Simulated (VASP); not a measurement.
# Mg in VASP: single point with PBE

Aim: the single point of Mg with PBE.

Program: VASP 6.6.1. These are calculated values, not measurements. Logs are shortened: lines on timing, memory, paths and dates and some standing lists are left out, and cuts for length are marked.

## (1) The cell of the first run

The cell holds a sublattice, 1 atom: a = 5.746 Å, b = 5.746 Å, c = 5.746 Å, α = 60.00°, β = 60.00°, γ = 60.00°.

## (2) Single point, PBE

Contents of INCAR:

```
SYSTEM = Mg
PREC = Accurate
ENCUT = 520
EDIFF = 1E-6
ISMEAR = 0
SIGMA = 0.1
LREAL = .False.
LASPH = .True.
NELM = 120
ALGO = Normal
ISIF = 2
LWAVE = .False.
LCHARG = .False.
GGA = PE
NBANDS = 7
GGA_COMPAT = .False.
```

Contents of KPOINTS:

```
Automatic mesh
0
Gamma
  6 6 6
  0 0 0
```

Contents of POSCAR:

```
Mg
1.0
    0.0000000000      4.0627030000      4.0627030000
    4.0627030000      0.0000000000      4.0627030000
    4.0627030000      4.0627030000      0.0000000000
Mg
1
Direct
    0.0000000000      0.0000000000      0.0000000000
```

Potentials or basis: VASP PAW PBE potentials, release 64 (Mg).

On the command line:

```sh
cat potpaw_PBE.64/Mg/POTCAR > POTCAR
mpirun -np 1 vasp_std > vasp.out
```

OUTCAR:

```text
SYSTEM = Mg
   PREC = Accurate
   ENCUT = 520
   EDIFF = 1E-6
   ISMEAR = 0
   LREAL = .False.
   LASPH = .True.
   NELM = 120
   ISIF = 2
   GGA = PE

 ion  position               nearest neighbor table
   1  0.000  0.000  0.000-

  LATTYP: Found a face centered cubic cell.
 ALAT       =     8.1254060000

  Lattice vectors:

 A1 = (   0.0000000000,   4.0627030000,   4.0627030000)
 A2 = (   4.0627030000,   0.0000000000,   4.0627030000)
 A3 = (   4.0627030000,   4.0627030000,   0.0000000000)

Analysis of symmetry for initial positions (statically):
=====================================================================
 Subroutine PRICEL returns:
 Original cell was already a primitive cell.

 Routine SETGRP: Setting up the symmetry group for a
 face centered cubic supercell.

 Subroutine GETGRP returns: Found 48 space group operations
 (whereof 48 operations were pure point group operations)
 out of a pool of 48 trial point group operations.

The static configuration has the point symmetry O_h .

Analysis of symmetry for dynamics (positions and initial velocities):
=====================================================================
 Subroutine PRICEL returns:
 Original cell was already a primitive cell.

 Routine SETGRP: Setting up the symmetry group for a
 face centered cubic supercell.

 Subroutine GETGRP returns: Found 48 space group operations
 (whereof 48 operations were pure point group operations)
 out of a pool of 48 trial point group operations.

The dynamic configuration has the point symmetry O_h .

 Subroutine INISYM returns: Found 48 space group operations
 (whereof 48 operations are pure point group operations),
 and found     1 'primitive' translations

----------------------------------------------------------------------------------------

                                     Primitive cell

  volume of cell :     134.1143

  direct lattice vectors                    reciprocal lattice vectors
     0.000000000  4.062703000  4.062703000    -0.123070773  0.123070773  0.123070773
     4.062703000  0.000000000  4.062703000     0.123070773 -0.123070773  0.123070773
     4.062703000  4.062703000  0.000000000     0.123070773  0.123070773 -0.123070773

  length of vectors
     5.745529682  5.745529682  5.745529682     0.213164832  0.213164832  0.213164832

  position of ions in fractional coordinates (direct lattice)
     0.000000000  0.000000000  0.000000000

  ion indices of the primitive-cell ions
   primitive index   ion index
                 1           1

----------------------------------------------------------------------------------------

 KPOINTS: Automatic mesh

Automatic generation of k-mesh.
 Grid dimensions read from file:
 generate k-points for:    6    6    6

 Generating k-lattice:

  Cartesian coordinates                     Fractional coordinates (reciprocal lattice)
    -0.020511796  0.020511796  0.020511796     0.166666667  0.000000000  0.000000000
     0.020511796 -0.020511796  0.020511796     0.000000000  0.166666667  0.000000000
     0.020511796  0.020511796 -0.020511796     0.000000000  0.000000000  0.166666667

  Length of vectors
     0.035527472  0.035527472  0.035527472

  Shift w.r.t. Gamma in fractional coordinates (k-lattice)
     0.000000000  0.000000000  0.000000000

 Subroutine IBZKPT returns following result:
 ===========================================

 Found     16 irreducible k-points:

 Following reciprocal coordinates:
            Coordinates               Weight
  0.000000  0.000000  0.000000      1.000000
  0.166667  0.000000  0.000000      8.000000
  0.333333  0.000000  0.000000      8.000000
  0.500000  0.000000  0.000000      4.000000
  0.166667  0.166667  0.000000      6.000000
  0.333333  0.166667  0.000000     24.000000
[... 8 lines left out ...]
 -0.333333  0.333333  0.166667     24.000000
 -0.333333  0.500000  0.166667     12.000000
   k-points           NKPTS =     16   k-points in BZ     NKDIM =     16   number of bands    NBANDS=      7
   number of dos      NEDOS =    301   number of ions     NIONS =      1
   total plane-waves  NPLWV = 110592
   dimension x,y,z NGX =    48 NGY =   48 NGZ =   48
   dimension x,y,z NGXF=    96 NGYF=   96 NGZF=   96
   ions per type =               1
   NGX,Y,Z   is equivalent  to a cutoff of  13.89, 13.89, 13.89 a.u.
   NGXF,Y,Z  is equivalent  to a cutoff of  27.78, 27.78, 27.78 a.u.
 SYSTEM =  Mg
   PREC   = accura    normal or accurate (medium, high low for compatibility)
   ISTART =      0    job   : 0-new  1-cont  2-samecut
   ICHARG =      2    charge: 1-file 2-atom 10-const
   ISPIN  =      1    spin polarized calculation?
   LNONCOLLINEAR =      F non collinear calculations
   LSORBIT =      F    spin-orbit coupling
   LASPH  =      T    aspherical Exc in radial PAW
   ENCUT  =  520.0 eV  38.22 Ry    6.18 a.u.  10.68 10.68 10.68*2*pi/ulx,y,z
   NELM   =    120;   NELMIN=  2; NELMDL= -5     # of ELM steps
   EDIFF  = 0.1E-05   stopping-criterion for ELM
   LREAL  =      F    real-space projection
   EDIFFG = 0.1E-04   stopping-criterion for IOM
   NSW    =      0    number of steps for IOM
   IBRION =     -1    ionic relax: 0-MD 1-quasi-New 2-CG
   NFREE  =      0    steps in history (QN), initial steepest desc. (CG)
   ISIF   =      2    stress and relaxation
   ISYM   =      2    0-nonsym 1-usesym 2-fastsym
   POTIM  = 0.5000    time-step for ionic-motion
   TEBEG  =    0.0;   TEEND  =   0.0 temperature during run
   PSTRESS=    0.0 pullay stress
   NELECT =       2.0000    total number of electrons
   NUPDOWN=      -1.0000    fix difference up-down
   EMIN   =  10.00;   EMAX   =-10.00  energy-range for DOS
   EFERMI =   0.00;   METHOD = LEGACY
   ISMEAR =     0;   SIGMA  =   0.10  broadening in eV -4-tet -1-fermi 0-gaus
   EFERMI_NEDOS =   21; number of points for ismear=-14 and -15
   IALGO  =     38    algorithm
   IMIX   =      4    mixing-type and parameters
     AMIX     =   0.40;   BMIX     =  1.00
     AMIX_MAG =   1.60;   BMIX_MAG =  1.00
  volume/ion in A,a.u.               =     134.11       905.05
  Fermi-wavevector in a.u.,A,eV,Ry     =   0.402958  0.761480  2.209248  0.162375
  Thomas-Fermi vector in A             =   1.353580
   LORBIT       =      0    0 simple, 1 ext, 2 COOP (PROOUT), +10 PAW based schemes
   GGA     = PE    functional components
   LHFCALC =     F    Hartree Fock is set to
   AEXX    =    0.0000 exact exchange contribution
   IVDW    =     0    specifies the selected vdW correction
   LEPSILON=     F    determine dielectric tensor
   LRPA    =     F    only Hartree local field effects (RPA)
 non-spin polarized calculation
 Gauss-broadening in eV      SIGMA  =   0.10
  energy-cutoff  :      520.00
  volume of cell :      134.11
 maximum number of plane-waves:      3695
 NGX is ok and might be reduce to    48
   NGX = 21   NGY = 21   NGZ = 21

 number of electron       2.0000000 magnetization

 Free energy of the ion-electron system (eV)
  ---------------------------------------------------
  ext. energy  EPLUGINS =         0.00000000
  ---------------------------------------------------
  free energy    TOTEN  =        -0.06332642 eV

  energy without entropy =       -0.06332642  energy(sigma->0) =       -0.06332642

 E-fermi :  -2.7528     XC(G=0):  -3.7950

 val. band max:       -3.1850597931   @ k =  -0.3333   0.5000   0.1667
 cond. band min:      -1.2501905473   @ k =   0.5000   0.0000   0.0000
 fundamental gap:      1.9348692458
 Fermi energy:        -2.7528266054

 k-point     1 :       0.0000    0.0000    0.0000
  band No.  band energies     occupation
      1      -4.2105      2.00000
      2       1.4227      0.00000
      3       1.4227      0.00000
      4       1.4227      0.00000
      5       2.6925      0.00000
      6       3.8393      0.00000
      7       3.8393      0.00000

 k-point     2 :       0.1667    0.0000    0.0000
  band No.  band energies     occupation
      1      -4.0739      2.00000
      2       0.4798      0.00000
      3       1.3194      0.00000
      4       1.3194      0.00000
      5       2.9856      0.00000
      6       3.9678      0.00000
      7       4.0335      0.00000

 k-point     3 :       0.3333    0.0000    0.0000
  band No.  band energies     occupation
      1      -3.7228      2.00000
      2      -0.6996      0.00000
      3       1.1605      0.00000
      4       1.1605      0.00000
      5       2.6494      0.00000
      6       3.7799      0.00000
      7       3.7799      0.00000

 k-point     4 :       0.5000    0.0000    0.0000
  band No.  band energies     occupation
      1      -3.4699      2.00000
      2      -1.2502      0.00000
      3       1.0969      0.00000
      4       1.0969      0.00000
      5       2.5170      0.00000
      6       3.5845      0.00000
      7       3.5845      0.00000

 k-point     5 :       0.1667    0.1667    0.0000
  band No.  band energies     occupation
      1      -4.0282      2.00000
      2       0.5813      0.00000
      3       1.0652      0.00000
      4       1.0652      0.00000
      5       3.0786      0.00000
      6       3.3712      0.00000
      7       4.2976      0.00000
[... 81 lines left out ...]
 k-point    14 :       0.5000    0.3333    0.1667
  band No.  band energies     occupation
      1      -3.4538      2.00000
      2      -0.6283      0.00000
      3       0.0398      0.00000
      4       0.6255      0.00000
      5       2.9964      0.00000
      6       3.3309      0.00000
      7       3.9153      0.00000

 k-point    15 :      -0.3333    0.3333    0.1667
  band No.  band energies     occupation
      1      -3.2637      2.00000
      2      -0.8374      0.00000
      3      -0.2211      0.00000
      4       0.4083      0.00000
      5       3.0176      0.00000
      6       3.5542      0.00000
      7       4.4560      0.00000

 k-point    16 :      -0.3333    0.5000    0.1667
  band No.  band energies     occupation
      1      -3.1851      2.00000
      2      -0.7806      0.00000
      3      -0.1657      0.00000
      4       0.0562      0.00000
      5       2.6728      0.00000
      6       3.1394      0.00000
      7       4.9403      0.00000

------------------------ aborting loop because EDIFF is reached ----------------------------------------

  FORCE on cell =-STRESS in cart. coord.  units (eV):
  Direction    XX          YY          ZZ          XY          YZ          ZX
  --------------------------------------------------------------------------------------
  -------------------------------------------------------------------------------------
  Total       -0.1641846     -0.1641846     -0.1641846     -0.0000000      0.0000000     -0.0000000
  in kB       -1.9614076     -1.9614076     -1.9614076     -0.0000000      0.0000000     -0.0000000
  external PRESSURE =      -1.9614076 kB  Pullay stress =       0.0000000 kB

 VOLUME and BASIS-vectors are now :
 -----------------------------------------------------------------------------
  energy-cutoff  :      520.00
  volume of cell :      134.11
      direct lattice vectors                 reciprocal lattice vectors
     0.000000000  4.062703000  4.062703000    -0.123070773  0.123070773  0.123070773
     4.062703000  0.000000000  4.062703000     0.123070773 -0.123070773  0.123070773
     4.062703000  4.062703000  0.000000000     0.123070773  0.123070773 -0.123070773

 POSITION                                       TOTAL-FORCE (eV/Angst)
 -----------------------------------------------------------------------------------
      0.00000      0.00000      0.00000        -0.000000      0.000000     -0.000000
 -----------------------------------------------------------------------------------
    total drift:                               -0.000000      0.000000      0.000000

  FREE ENERGIE OF THE ION-ELECTRON SYSTEM (eV)
  ---------------------------------------------------
  free  energy   TOTEN  =        -0.0633264200 eV

  energy  without entropy=       -0.0633264199  energy(sigma->0) =       -0.06332642
```

It took 22 s on 1 thread of Intel Xeon 8259CL, shared host; peak memory 0.31 GiB.

Results:

```yaml
Free_energy: -0.0633 eV
Pressure: -0.2 GPa
Band_gap_on_the_k_mesh: 1.93 eV, indirect (least direct gap 2.20 eV)
```

Levels at points of the mesh, in eV from the valence-band top:
```csv
k point,band 1,band 2,band 3,band 4
"(0.00, 0.00, 0.00)",-1.03,4.61,4.61,4.61
"(0.50, 0.00, 0.00)",-0.28,1.93,4.28,4.28
"(0.50, 0.50, 0.00)",-0.02,2.19,3.59,3.59
```
